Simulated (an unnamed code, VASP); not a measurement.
## C in VASP and in the unnamed code

```
CELL_PARAMETERS angstrom
1.20156 0.69372 8.07015
-1.20156 0.69372 8.07015
0.00000 -1.38743 8.07015
ATOMIC_POSITIONS crystal
C 0.91283 0.91283 0.91283
C 0.24615 0.24615 0.24615
C 0.75385 0.75385 0.75385
C 0.08717 0.08717 0.08717
```

Alike in both runs: task single point; functional r2SCAN; k mesh 11 × 11 × 11; occupations fermi-dirac, width 0.1 eV; no spin polarisation.

|  | VASP | unnamed code |
| --- | --- | --- |
| version | VASP 6.6.1 | unnamed code |
| potentials or method | VASP PAW PBE potentials, release 64 (C), cutoff 520 eV | plane waves, PAW |
| valence electrons in the cell | 16 | 16 |

|  | VASP | unnamed code | unnamed code less VASP |
| --- | --- | --- | --- |
| pressure (GPa) | 17.4 | 16.8 | -0.59 |
| traceless stress, the component that is largest in VASP (GPa) | -18.16 | -17.45 | +0.713 |

VASP's potentials were made for PBE, not for r2SCAN. The functional is the same, so the differences come from potentials, cutoffs and numerics. The unnamed code's warnings: structure snapped to symmetry.
